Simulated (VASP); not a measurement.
# WC (P-6m2) in VASP: single point with PBE

Aim: the single point of WC with PBE.

Everything below comes from runs of VASP 6.6.1. Logs are shortened: lines on timing, memory, paths and dates and some standing lists are left out, and cuts for length are marked.

## 1. The cell of the first run

It takes space group P-6m2 (No. 187, hexagonal). Conventional cell: a = 2.923 Å, b = 2.923 Å, c = 2.846 Å, α = 90.00°, β = 90.00°, γ = 120.00°. W (site symmetry -6m2) has 6 C at 2.21 Å and 8 W at 2.85 to 2.92 Å within 3.0 Å. C (site symmetry -6m2) has 6 W at 2.21 Å and 8 C at 2.85 to 2.92 Å within 3.0 Å.

## 2. Single point, PBE

Contents of INCAR:

```
SYSTEM = WC
ALGO = Normal
EDIFF = 1E-6
ENCUT = 600
GGA = PE
GGA_COMPAT = .FALSE.
ISIF = 2
ISMEAR = 0
LASPH = .TRUE.
LCHARG = .FALSE.
LREAL = .FALSE.
LWAVE = .FALSE.
NBANDS = 16
NELM = 120
PREC = Accurate
SIGMA = 0.1
```

Contents of KPOINTS:

```
k-points
0
G
  9 9 8
  0 0 0
```

Contents of POSCAR:

```
WC
1.0
    2.9226611779      0.0000000000      0.0000000000
   -1.4613305890      2.5310988267      0.0000000000
    0.0000000000      0.0000000000      2.8463861539
W C
1 1
Direct
    0.0000000000      0.0000000000      0.0000000000
    0.3333333333      0.6666666667      0.5000000000
```

Potentials or basis: VASP PAW PBE potentials, release 64 (W_sv, C).

Run with:

```sh
$ cat potpaw_PBE.64/W_sv/POTCAR potpaw_PBE.64/C/POTCAR > POTCAR
$ mpirun -np 1 vasp_std > vasp.out
```

OUTCAR:

```text
SYSTEM = WC
   EDIFF = 1E-6
   ENCUT = 600
   GGA = PE
   ISIF = 2
   ISMEAR = 0
   LASPH = .TRUE.
   LREAL = .FALSE.
   NELM = 120
   PREC = Accurate

 ion  position               nearest neighbor table
   1  0.000  0.000  0.000-   2 2.21   2 2.21   2 2.21   2 2.21   2 2.21   2 2.21
   2  0.333  0.667  0.500-   1 2.21   1 2.21   1 2.21   1 2.21   1 2.21   1 2.21

  LATTYP: Found a hexagonal cell.
 ALAT       =     2.9226611779
 C/A-ratio  =     0.9739022010

  Lattice vectors:

 A1 = (   2.9226611779,   0.0000000000,   0.0000000000)
 A2 = (  -1.4613305890,   2.5310988267,   0.0000000000)
 A3 = (   0.0000000000,   0.0000000000,   2.8463861539)

Analysis of symmetry for initial positions (statically):
=====================================================================
 Subroutine PRICEL returns:
 Original cell was already a primitive cell.

 Routine SETGRP: Setting up the symmetry group for a
 hexagonal supercell.

 Subroutine GETGRP returns: Found 12 space group operations
 (whereof 12 operations were pure point group operations)
 out of a pool of 24 trial point group operations.

The static configuration has the point symmetry D_3h.

Analysis of symmetry for dynamics (positions and initial velocities):
=====================================================================
 Subroutine PRICEL returns:
 Original cell was already a primitive cell.

 Routine SETGRP: Setting up the symmetry group for a
 hexagonal supercell.

 Subroutine GETGRP returns: Found 12 space group operations
 (whereof 12 operations were pure point group operations)
 out of a pool of 24 trial point group operations.

The dynamic configuration has the point symmetry D_3h.

 Subroutine INISYM returns: Found 12 space group operations
 (whereof 12 operations are pure point group operations),
 and found     1 'primitive' translations

----------------------------------------------------------------------------------------

                                     Primitive cell

  volume of cell :      21.0563

  direct lattice vectors                    reciprocal lattice vectors
     2.922661178  0.000000000  0.000000000     0.342153927  0.197542662  0.000000000
    -1.461330589  2.531098827  0.000000000     0.000000000  0.395085324  0.000000000
     0.000000000  0.000000000  2.846386154     0.000000000  0.000000000  0.351322676

  length of vectors
     2.922661178  2.922661178  2.846386154     0.395085324  0.395085324  0.351322676

  position of ions in fractional coordinates (direct lattice)
     0.000000000  0.000000000  0.000000000
     0.333333333  0.666666667  0.500000000

  ion indices of the primitive-cell ions
   primitive index   ion index
                 1           1
                 2           2

----------------------------------------------------------------------------------------

 KPOINTS: k-points

Automatic generation of k-mesh.
 Grid dimensions read from file:
 generate k-points for:    9    9    8

 Generating k-lattice:

  Cartesian coordinates                     Fractional coordinates (reciprocal lattice)
     0.038017103  0.021949185  0.000000000     0.111111111  0.000000000  0.000000000
     0.000000000  0.043898369  0.000000000     0.000000000  0.111111111  0.000000000
     0.000000000  0.000000000  0.043915334     0.000000000  0.000000000  0.125000000

  Length of vectors
     0.043898369  0.043898369  0.043915334

  Shift w.r.t. Gamma in fractional coordinates (k-lattice)
     0.000000000  0.000000000  0.000000000

 Subroutine IBZKPT returns following result:
 ===========================================

 Found     60 irreducible k-points:

 Following reciprocal coordinates:
            Coordinates               Weight
  0.000000  0.000000  0.000000      1.000000
  0.111111 -0.000000  0.000000      6.000000
  0.222222 -0.000000  0.000000      6.000000
  0.333333 -0.000000  0.000000      6.000000
  0.444444 -0.000000  0.000000      6.000000
  0.111111  0.111111  0.000000      6.000000
[... 16 lines left out ...]
  0.333333  0.222222  0.125000     24.000000
  0.333333  0.333333  0.125000      4.000000
 [... further k-points ...]
   k-points           NKPTS =     60   k-points in BZ     NKDIM =     60   number of bands    NBANDS=     16
   number of dos      NEDOS =    301   number of ions     NIONS =      2
   total plane-waves  NPLWV =  13824
   dimension x,y,z NGX =    24 NGY =   24 NGZ =   24
   dimension x,y,z NGXF=    48 NGYF=   48 NGZF=   48
   ions per type =               1   1
   NGX,Y,Z   is equivalent  to a cutoff of  13.65, 13.65, 14.02 a.u.
   NGXF,Y,Z  is equivalent  to a cutoff of  27.30, 27.30, 28.03 a.u.
 SYSTEM =  WC
   PREC   = accura    normal or accurate (medium, high low for compatibility)
   ISTART =      0    job   : 0-new  1-cont  2-samecut
   ICHARG =      2    charge: 1-file 2-atom 10-const
   ISPIN  =      1    spin polarized calculation?
   LNONCOLLINEAR =      F non collinear calculations
   LSORBIT =      F    spin-orbit coupling
   LASPH  =      T    aspherical Exc in radial PAW
   ENCUT  =  600.0 eV  44.10 Ry    6.64 a.u.   5.84  5.84  5.68*2*pi/ulx,y,z
   NELM   =    120;   NELMIN=  2; NELMDL= -5     # of ELM steps
   EDIFF  = 0.1E-05   stopping-criterion for ELM
   LREAL  =      F    real-space projection
   EDIFFG = 0.1E-04   stopping-criterion for IOM
   NSW    =      0    number of steps for IOM
   IBRION =     -1    ionic relax: 0-MD 1-quasi-New 2-CG
   NFREE  =      0    steps in history (QN), initial steepest desc. (CG)
   ISIF   =      2    stress and relaxation
   ISYM   =      2    0-nonsym 1-usesym 2-fastsym
   POTIM  = 0.5000    time-step for ionic-motion
   TEBEG  =    0.0;   TEEND  =   0.0 temperature during run
   PSTRESS=    0.0 pullay stress
   NELECT =      18.0000    total number of electrons
   NUPDOWN=      -1.0000    fix difference up-down
   EMIN   =  10.00;   EMAX   =-10.00  energy-range for DOS
   EFERMI =   0.00;   METHOD = LEGACY
   ISMEAR =     0;   SIGMA  =   0.10  broadening in eV -4-tet -1-fermi 0-gaus
   EFERMI_NEDOS =   21; number of points for ismear=-14 and -15
   IALGO  =     38    algorithm
   IMIX   =      4    mixing-type and parameters
     AMIX     =   0.40;   BMIX     =  1.00
     AMIX_MAG =   1.60;   BMIX_MAG =  1.00
  volume/ion in A,a.u.               =      10.53        71.05
  Fermi-wavevector in a.u.,A,eV,Ry     =   1.553717  2.936099 32.844953  2.414036
  Thomas-Fermi vector in A             =   2.657907
   LORBIT       =      0    0 simple, 1 ext, 2 COOP (PROOUT), +10 PAW based schemes
   GGA     = PE    functional components
   LHFCALC =     F    Hartree Fock is set to
   AEXX    =    0.0000 exact exchange contribution
   IVDW    =     0    specifies the selected vdW correction
   LEPSILON=     F    determine dielectric tensor
   LRPA    =     F    only Hartree local field effects (RPA)
 non-spin polarized calculation
 Gauss-broadening in eV      SIGMA  =   0.10
  energy-cutoff  :      600.00
  volume of cell :       21.06
 maximum number of plane-waves:       720
 NGX is ok and might be reduce to    24

 number of electron      18.0000000 magnetization

 Free energy of the ion-electron system (eV)
  ---------------------------------------------------
  ext. energy  EPLUGINS =         0.00000000
  ---------------------------------------------------
  free energy    TOTEN  =       -22.45076637 eV

  energy without entropy =      -22.44832069  energy(sigma->0) =      -22.44954353

 E-fermi :  10.8564     XC(G=0): -13.7189

 val. band max:       10.7941879313   @ k =   0.1111  -0.0000   0.3750
 cond. band min:      10.8582874226   @ k =   0.4444  -0.0000   0.5000
 fundamental gap:      0.0640994913
 Fermi energy:        10.8564172189

 k-point     1 :       0.0000    0.0000    0.0000
  band No.  band energies     occupation
      1     -63.1548      2.00000
      2     -27.1403      2.00000
      3     -27.0377      2.00000
      4     -27.0377      2.00000
      5      -3.4745      2.00000
      6       6.6445      2.00000
[... 8 lines left out ...]
     15      25.0856      0.00000
     16      27.4554      0.00000

 k-point     2 :       0.1111   -0.0000    0.0000
  band No.  band energies     occupation
      1     -63.1485      2.00000
      2     -27.1319      2.00000
      3     -27.1283      2.00000
      4     -27.0591      2.00000
      5      -3.1614      2.00000
      6       6.6356      2.00000
[... 8 lines left out ...]
     15      24.6018      0.00000
     16      28.1117      0.00000

 k-point     3 :       0.2222   -0.0000    0.0000
  band No.  band energies     occupation
      1     -63.1326      2.00000
      2     -27.3647      2.00000
      3     -27.1129      2.00000
      4     -27.0976      2.00000
      5      -2.3164      2.00000
      6       5.7039      2.00000
[... 8 lines left out ...]
     15      24.5865      0.00000
     16      29.0858      0.00000

 k-point     4 :       0.3333   -0.0000    0.0000
  band No.  band energies     occupation
      1     -63.1145      2.00000
      2     -27.6202      2.00000
      3     -27.1734      2.00000
      4     -27.0624      2.00000
      5      -1.2101      2.00000
      6       4.6597      2.00000
[... 8 lines left out ...]
     15      25.6294      0.00000
     16      27.3899      0.00000
[... 324 lines left out ...]
 k-point    22 :       0.2222    0.2222    0.1250
  band No.  band energies     occupation
      1     -63.1009      2.00000
      2     -27.6185      2.00000
      3     -27.2919      2.00000
      4     -27.1477      2.00000
      5      -0.4700      2.00000
      6       4.7951      2.00000
[... 8 lines left out ...]
     15      25.0650      0.00000
     16      27.2453      0.00000

 k-point    23 :       0.3333    0.2222    0.1250
  band No.  band energies     occupation
      1     -63.0918      2.00000
      2     -27.6752      2.00000
      3     -27.3914      2.00000
      4     -27.1286      2.00000
      5       0.2126      2.00000
      6       4.5402      2.00000
[... 8 lines left out ...]
     15      24.7680      0.00000
     16      27.6021      0.00000

 k-point    24 :       0.3333    0.3333    0.1250
  band No.  band energies     occupation
      1     -63.0887      2.00000
      2     -27.5866      2.00000
      3     -27.5366      2.00000
      4     -27.1220      2.00000
      5       0.4767      2.00000
      6       4.9453      2.00000
[... 8 lines left out ...]
     15      25.6891      0.00000
     16      26.4750      0.00000

 [... further k-points ...]
[... 5 lines left out ...]
  --------------------------------------------------------------------------------------
  -------------------------------------------------------------------------------------
  Total        0.1153142      0.1153142      0.1469577     -0.0000000     -0.0000000     -0.0000000
  in kB        8.7742885      8.7742885     11.1820523     -0.0000000     -0.0000000     -0.0000000
  external PRESSURE =       9.5768765 kB  Pullay stress =       0.0000000 kB

 VOLUME and BASIS-vectors are now :
 -----------------------------------------------------------------------------
  energy-cutoff  :      600.00
  volume of cell :       21.06
      direct lattice vectors                 reciprocal lattice vectors
     2.922661178  0.000000000  0.000000000     0.342153927  0.197542662  0.000000000
    -1.461330589  2.531098827  0.000000000     0.000000000  0.395085324  0.000000000
     0.000000000  0.000000000  2.846386154     0.000000000  0.000000000  0.351322676

 POSITION                                       TOTAL-FORCE (eV/Angst)
 -----------------------------------------------------------------------------------
      0.00000      0.00000      0.00000        -0.000000      0.000000      0.000000
     -0.00000      1.68740      1.42319         0.000000     -0.000000      0.000000
 -----------------------------------------------------------------------------------
    total drift:                               -0.000000      0.000000     -0.000000

  FREE ENERGIE OF THE ION-ELECTRON SYSTEM (eV)
  ---------------------------------------------------
  free  energy   TOTEN  =       -22.4507663656 eV

  energy  without entropy=      -22.4483206874  energy(sigma->0) =      -22.44954353
```

It took 17 s on 1 thread of Intel Xeon 8481C, shared host; peak memory 0.16 GiB.

Results:

```
Free energy            : -22.4508 eV
Pressure               : 1.0 GPa
Band gap on the k mesh : zero (bands 9 and 10 overlap by 1.19 eV)
```

Caveat: spin-orbit coupling is left out, which moves the levels of the heavy elements.

The gap in the log of VASP goes by the Fermi energy; the results here count the filled bands.